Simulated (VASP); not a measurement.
# Si12CO in VASP: a series of runs, part 2 of 2

VASP 6.6.1.

### 5 Single point, PBE

The input, INCAR:

```
ALGO = Normal
DIPOL = 0.5 0.5 0.295
EDIFF = 1E-6
ENCUT = 520
GGA = PE
GGA_COMPAT = False
IDIPOL = 3
ISIF = 2
ISMEAR = 0
LASPH = True
LCHARG = True
LDIPOL = True
LELF = True
LREAL = False
LVACPOTAV = True
LVHAR = True
LWAVE = False
NBANDS = 42
NELM = 120
NELMDL = -8
PREC = Accurate
SIGMA = 0.05
```

The input, KPOINTS:

```
k-points
0
Gamma
  4 5 1
```

The input, POSCAR:

```
Si12CO
1.0
    7.7350711403      0.0000000000      0.0000000000
    0.0000000000      5.4695212563      0.0000000000
    0.0000000000      0.0000000000     21.7238421161
Si C O
12 1 1
Direct
    0.2500000000      0.0000000000      0.1841294914
    0.7500000000      0.0000000000      0.1841294914
    0.0000000000      0.2500000000      0.1841294914
    0.5000000000      0.2500000000      0.1841294914
    0.0000000000      0.5024402206      0.2710384099
    0.5000000000      0.5024402206      0.2710384099
    0.2500000000      0.7475597794      0.2710384099
    0.7500000000      0.7475597794      0.2710384099
    0.2500000000      0.0098635024      0.3555467801
    0.7500000000      0.0098635024      0.3555467801
    0.0000000000      0.2401364976      0.3555467801
    0.5000000000      0.2401364976      0.3555467801
    0.0000000000      0.0098635024      0.4222937207
   -0.0068798322     -0.0957313905      0.4685373577
```

Potentials or basis: VASP PAW PBE potentials, release 64 (Si, C, O).

Run with:

```
> cat potpaw_PBE.64/Si/POTCAR potpaw_PBE.64/C/POTCAR potpaw_PBE.64/O/POTCAR > POTCAR
> mpirun -np 1 vasp_std > vasp.out
```

OUTCAR:

```text
EDIFF = 1E-6
   ENCUT = 520
   GGA = PE
   ISIF = 2
   ISMEAR = 0
   LASPH = True
   LREAL = False
   NELM = 120
   NELMDL = -8
   PREC = Accurate

 ion  position               nearest neighbor table
   1  0.250  0.000  0.184-   7 2.34   4 2.37   3 2.37
   2  0.750  0.000  0.184-   8 2.34   4 2.37   3 2.37
   3  0.000  0.250  0.184-   5 2.34   2 2.37   1 2.37
   4  0.500  0.250  0.184-   6 2.34   2 2.37   1 2.37
   5  0.000  0.502  0.271-  11 2.33   3 2.34   8 2.35   7 2.35
   6  0.500  0.502  0.271-  12 2.33   4 2.34   8 2.35   7 2.35
   7  0.250  0.748  0.271-   9 2.33   1 2.34   6 2.35   5 2.35
   8  0.750  0.748  0.271-  10 2.33   2 2.34   6 2.35   5 2.35
   9  0.250  0.010  0.356-  11 2.31  12 2.31   7 2.33  13 2.42
  10  0.750  0.010  0.356-  11 2.31  12 2.31   8 2.33  13 2.42
  11  0.000  0.240  0.356-  13 1.92  10 2.31   9 2.31   5 2.33
  12  0.500  0.240  0.356-   9 2.31  10 2.31   6 2.33
  13  0.000  0.010  0.422-  14 1.16  11 1.92   9 2.42  10 2.42
  14  0.993  0.904  0.469-  13 1.16

  LATTYP: Found a simple orthorhombic cell.
 ALAT       =     5.4695212563
 B/A-ratio  =     1.4142135624
[... 691 lines left out ...]
  FORCE on cell =-STRESS in cart. coord.  units (eV):
  Direction    XX          YY          ZZ          XY          YZ          ZX
  --------------------------------------------------------------------------------------
  -------------------------------------------------------------------------------------
  Total       -1.0095348      2.8057524      3.7007300      0.0087917     -2.0125790      0.0768747
  in kB       -1.7598742      4.8911351      6.4513071      0.0153262     -3.5084336      0.1340119
  external PRESSURE =       3.1941894 kB  Pullay stress =       0.0000000 kB

 VOLUME and BASIS-vectors are now :
 -----------------------------------------------------------------------------
  energy-cutoff  :      520.00
  volume of cell :      919.07
      direct lattice vectors                 reciprocal lattice vectors
     7.735071140  0.000000000  0.000000000     0.129281293  0.000000000  0.000000000
     0.000000000  5.469521256  0.000000000     0.000000000  0.182831358  0.000000000
     0.000000000  0.000000000 21.723842116     0.000000000  0.000000000  0.046032373

 POSITION                                       TOTAL-FORCE (eV/Angst)
 -----------------------------------------------------------------------------------
      1.93377      0.00000      4.00000         0.100895      0.733686      0.184381
      5.80130      0.00000      4.00000        -0.099566      0.725529      0.182041
      0.00000      1.36738      4.00000        -0.001845     -0.650881      0.309359
      3.86754      1.36738      4.00000        -0.001006     -0.674815     -0.147802
      0.00000      2.74811      5.88800        -0.022967      0.688446     -0.808341
      3.86754      2.74811      5.88800        -0.001262     -0.007863     -0.030844
      1.93377      4.08879      5.88800         0.045510     -0.164620     -0.097093
      5.80130      4.08879      5.88800        -0.033783     -0.160381     -0.085770
      1.93377      0.05395      7.72384         0.033417     -0.201967     -0.511972
      5.80130      0.05395      7.72384        -0.110156     -0.214009     -0.606893
      0.00000      1.31343      7.72384         0.050332     -0.440470      0.006971
      3.86754      1.31343      7.72384         0.005694      0.158575      0.361107
      0.00000      0.05395      9.17384         0.038143      1.374223     -0.795947
      7.68186      4.94592     10.17843        -0.003408     -1.165453      2.040801
 -----------------------------------------------------------------------------------
    total drift:                               -0.000237     -0.000010     -0.000596

  FREE ENERGIE OF THE ION-ELECTRON SYSTEM (eV)
  ---------------------------------------------------
  free  energy   TOTEN  =       -71.2341023477 eV

  energy  without entropy=      -71.2273638675  energy(sigma->0) =      -71.23073311

 vacuum level on the upper side and lower side of the slab         3.219         2.773
```

OSZICAR:

```text
N       E                     dE             d eps       ncg     rms          rms(c)
DAV:   1     0.351879711654E+03    0.35188E+03   -0.17983E+04   932   0.973E+02
DAV:   2    -0.193637033135E+02   -0.37124E+03   -0.36042E+03  1342   0.189E+02
DAV:   3    -0.713902105933E+02   -0.52027E+02   -0.51002E+02  1160   0.713E+01
[... 22 lines left out ...]
DAV:  26    -0.712340908971E+02   -0.12393E-04   -0.83566E-07   800   0.219E-03    0.879E-04
DAV:  27    -0.712340962308E+02   -0.53337E-05   -0.17286E-07   752   0.133E-03    0.409E-04
DAV:  28    -0.712341001650E+02   -0.39342E-05   -0.15245E-07   696   0.114E-03    0.299E-04
DAV:  29    -0.712341014270E+02   -0.12620E-05   -0.42741E-08   624   0.516E-04    0.196E-04
DAV:  30    -0.712341023477E+02   -0.92070E-06   -0.28011E-08   680   0.491E-04
   1 F= -.71234102E+02 E0= -.71230733E+02  d E =-.673848E-02
```

Wall time 28 min (1 thread of AMD EPYC 9755, shared host); peak memory 0.93 GiB.

What came out:

| Item | Value |
| --- | --- |
| Free energy | -71.2341 eV |
| Largest force | 2.350 eV/Å |
| Band gap on the k mesh | zero (bands 29 and 30 overlap by 0.22 eV) |

Forces in eV/Å, atoms in the order of the input:
```
Si   0.101  0.734  0.184
Si  -0.100  0.726  0.182
Si  -0.002 -0.651  0.309
Si  -0.001 -0.675 -0.148
Si  -0.023  0.688 -0.808
Si  -0.001 -0.008 -0.031
Si   0.046 -0.165 -0.097
Si  -0.034 -0.160 -0.086
Si   0.033 -0.202 -0.512
Si  -0.110 -0.214 -0.607
Si   0.050 -0.440  0.007
Si   0.006  0.159  0.361
C    0.038  1.374 -0.796
O   -0.003 -1.165  2.041
```

### 6 Overview

```csv
cell,gap on the mesh (eV),largest force (eV/Å)
"as given, atomic positions A",none,2.45
"as given, atomic positions B",none,3.40
"as given, atomic positions C",none,4.29
"as given, atomic positions D",none,2.35
```

Alike in all rows: task single point; level PBE; potentials or basis VASP PAW PBE potentials, release 64 (Si, C, O); no spin polarisation; k mesh 4 × 5 × 1; cutoff (eV) 520; smearing gaussian 0.05 eV.

Absolute energies hang on the potentials; compare differences alone.
